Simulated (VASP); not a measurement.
BN, 2 atoms in the cell. The structure is cubic, space group F-43m (No. 216). The conventional cell has a = 3.580 Å, b = 3.580 Å, c = 3.580 Å, α = 90.00°, β = 90.00°, γ = 90.00°. B (site symmetry -43m) has 4 N at 1.55 Å within 2.1 Å. Within 2.1 Å of N (site symmetry -43m) lie 4 B at 1.55 Å. 

* Program: VASP 6.6.1
* Task: single point
* Functional: LDA
* Potentials or basis: VASP PAW LDA potentials, release 64 (B_h, N_h)
* Cutoff: 1330 eV
* k mesh: 12 × 12 × 12
* Occupations: gaussian, width 0.02 eV
* Spin: no spin polarisation
* Dipole correction: no
* Further INCAR settings: ALGO = Normal; EDIFF = 1e-06; NBANDS = 11

Potentials or basis: VASP PAW LDA potentials, release 64 (B_h, N_h).

Command:

```console
$ cat potpaw_LDA.64/B_h/POTCAR potpaw_LDA.64/N_h/POTCAR > POTCAR
$ mpirun -np 1 vasp_std > vasp.out
```

Hardware: 1 thread of AMD EPYC 7R13 Processor (Zen 3), with other jobs on the host.

Question: How long does it take, and how much memory?

Answer: Run time: 23 s on 1 thread of AMD EPYC 7R13 Processor (Zen 3) (shared host), peak memory 0.13 GiB. Counts: scf iterations 11, k points 72.
